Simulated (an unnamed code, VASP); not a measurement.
# One calculation of TiAl, two programs

The input INCAR:

```
SYSTEM = TiAl
  PREC = Accurate
  ENCUT = 520
  EDIFF = 1E-6
  ISMEAR = 0
  SIGMA = 0.15
  LREAL = .False.
  LASPH = .True.
  NELM = 60
  ALGO = Fast
  ISIF = 2
  LWAVE = .False.
  LCHARG = .False.
  GGA = PS
  NBANDS = 14
```

Contents of KPOINTS:

```
regular mesh
0
Gamma
  24 24 14
  0 0 0
```

File POSCAR:

```
TiAl
1.0
    2.6199955819      0.0000000000      0.0000000000
   -1.3099977909      2.2689827318      0.0000000000
    0.0000000000      0.0000000000      4.4351469498
Ti Al
1 1
Direct
    0.0000000000      0.0000000000      0.0000000000
    0.3333333333      0.6666666667      0.5000000000
```

Input for the unnamed code:

```yaml
crystal:
  lattice:
    - [2.6199955819, 0.0, 0.0]
    - [-1.3099977909, 2.2689827318, 0.0]
    - [0.0, 0.0, 4.4351469498]
  atoms:
    - { symbol: Ti, position: [0.0, 0.0, 0.0] }
    - { symbol: Al, position: [0.3333333333, 0.6666666667, 0.5] }
basis:
  ecutwfc: 420
kpoints:
  mp_grid: { grid: [24, 24, 14] }
hamiltonian:
  xc: pbesol
scf:
  occupations: { method: gaussian, width: 0.15 }
output:
  forces: true
  stress: true
  eigenvalues: true
```

Change from the starting cell: strain -0.080 along x and y, -0.040 along z, atoms carried along.

Alike in both runs: task single point; functional PBEsol; k mesh 24 × 24 × 14; occupations gaussian, width 0.15 eV; no spin polarisation.

|  | VASP | unnamed code |
| --- | --- | --- |
| version | VASP 6.6.1 | unnamed code |
| potentials or method | VASP PAW PBE potentials, release 64 (Ti_sv, Al) | scalar-relativistic, plane waves, PAW |
| plane-wave cutoff (eV) | 520 | 420 |
| valence electrons in the cell | 15 | 15 |

VASP gave:

* gap on the k mesh at the Fermi level (eV): none
* pressure (GPa): 33.0
* traceless stress, the component that is largest in VASP (GPa): -3.42

**Question.** What did the unnamed code give for the same quantities?

**Answer.** gap on the k mesh at the Fermi level (eV): none; pressure (GPa): 33.1; traceless stress, the component that is largest in VASP (GPa): -3.49.

VASP's potentials were made for PBE, not for PBEsol. A gap of «none» marks a metal or a gap that the smearing closes. Both programs put the cell under a high pressure, so it lies far from rest at this level.

Cost of the runs:

- unnamed code: 3.4 s of wall time on 2 threads of an Intel Xeon 6975P-C (Granite Rapids), started by `dft run input.yaml --threads 2 --pin off --max-ram 5120MiB --backend cpu --events-out ev --progress --plain --runs-dir out`.

Each run was timed once on a host shared with other jobs, which can slow it. A run may also have computed things that aren't shown. The unnamed code was a development build.
